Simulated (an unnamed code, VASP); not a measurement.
# PbI2 in VASP and in the unnamed code

```xyz
3
Lattice="4.5529 0.0000 0.0000 -2.2765 3.9429 0.0000 0.0000 0.0000 23.8087" Properties=species:S:1:pos:R:3 pbc="T T T"
I     0.0000    0.0000   10.0000
I     0.0000    2.6286   13.8087
Pb    2.2765    1.3143   11.9043
```

Alike in both runs: task relaxation of the atoms; functional PBE; dispersion D3(BJ); k mesh 9 × 9 × 1; occupations gaussian, width 0.05 eV; no spin polarisation.

```csv
,VASP,unnamed code
version,VASP 6.6.1,unnamed code
potentials or method,"VASP PAW PBE potentials, release 64 (I, Pb_d)","scalar-relativistic, plane waves, PAW"
plane-wave cutoff (eV),450,420
valence electrons in the cell,28,48
```

The unnamed code gave:

| Quantity | Value |
| --- | --- |
| gap on the k mesh at the Fermi level, each at its own relaxed structure (eV) | 2.59 |

Problem. What did VASP give for the same quantities?

Solution. gap on the k mesh at the Fermi level, each at its own relaxed structure (eV): 2.58.

VASP's potentials hold 28 valence electrons a cell and the unnamed code's 48, so a difference there can come from the potentials and not from the codes.

Spin-orbit coupling is off throughout.

Run times:

- unnamed code: 33 s of wall time on 1 thread of an Arm Neoverse V1, started by `dft run input.yaml --threads 1 --pin off --max-ram 2211MiB --backend cpu --events-out ev --progress --plain --runs-dir out`.

Each run was timed once on a host shared with other jobs, which can slow it. The unnamed code's time covers its whole relaxation, of 2 steps. The unnamed code was a development build.
